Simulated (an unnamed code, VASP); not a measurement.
TiTe in VASP and in the unnamed code

Contents of INCAR:

```
SYSTEM = TiTe
  PREC = Accurate
  ENCUT = 520
  EDIFF = 1E-7
  ISMEAR = -1
  SIGMA = 0.05
  LREAL = .False.
  LASPH = .True.
  NELM = 80
  ALGO = Normal
  ISIF = 2
  LWAVE = .False.
  LCHARG = .False.
  GGA = PS
  NBANDS = 26
```

The input KPOINTS:

```
Automatic mesh
0
Gamma
  8 8 4
  0 0 0
```

POSCAR

```
TiTe
1.0
    3.8420000000      0.0000000000      0.0000000000
   -1.9210000000      3.3272696013      0.0000000000
    0.0000000000      0.0000000000      6.4030000000
Te Ti
2 2
Direct
    0.6780480000      0.3333160000      0.7564290000
    0.3395530000      0.6661550000      0.2463310000
    0.0056240000      0.0033350000      0.4986600000
   -0.0102310000     -0.0019290000      0.0013040000
```

The input input.yaml:

```yaml
crystal:
  lattice:
    - [3.842, 0.0, 0.0]
    - [-1.921, 3.3272696013, 0.0]
    - [0.0, 0.0, 6.403]
  atoms:
    - { symbol: Te, position: [0.678048, 0.333316, 0.756429] }
    - { symbol: Te, position: [0.339553, 0.666155, 0.246331] }
    - { symbol: Ti, position: [0.005624, 0.003335, 0.49866] }
    - { symbol: Ti, position: [-0.010231, -0.001929, 0.001304] }
kpoints:
  mp_grid: { grid: [8, 8, 4] }
scf:
  occupations: { method: fermi_dirac, width: 0.05 }
hamiltonian:
  xc: pbesol
  pseudopotentials: { kind: all_electron, lapw: { basis_error: 0.001 } }
output:
  forces: true
  stress: true
  eigenvalues: true
  populations: true
```

Change from the starting cell: atoms moved at random, drawn with an rms of 0.05 Å.

Alike in both runs: task single point; functional PBEsol; k mesh 8 × 8 × 4; occupations fermi-dirac, width 0.05 eV; no spin polarisation.

|  | VASP | unnamed code |
| --- | --- | --- |
| version | VASP 6.6.1 | unnamed code |
| potentials or method | VASP PAW PBE potentials, release 64 (Te, Ti_sv), cutoff 520 eV | all-electron LAPW, scalar-relativistic |

|  | VASP | unnamed code | unnamed code less VASP |
| --- | --- | --- | --- |
| gap on the k mesh at the Fermi level (eV) | none | none | - |
| pressure (GPa) | 3.8 | 3.6 | -0.12 |
| traceless stress, the component that is largest in VASP (GPa) | 3.81 | 3.79 | -0.016 |
| rms of the force components (eV/Å) | 0.302 | 0.301 | -0.0005 |

VASP's potentials were made for PBE, not for PBEsol. Atom by atom the forces differ by 0.001 eV/Å (rms over components). A gap of «none» marks a metal or a gap that the smearing closes. The unnamed code ran all-electron here, and VASP with PAW potentials.

Neither program's run includes spin-orbit coupling.

Cost of the runs:

- unnamed code: 140 s of wall time on 2 threads of an Arm Neoverse V2, started by `dft run input.yaml --threads 2 --pin off --max-ram 8192MiB --backend cpu --events-out ev --progress --plain --runs-dir out`.

Each time is that of a single run on a host shared with other jobs, which can slow it. A time includes anything else that the run computed. The unnamed code was a development build. These times show the scale of the cost.
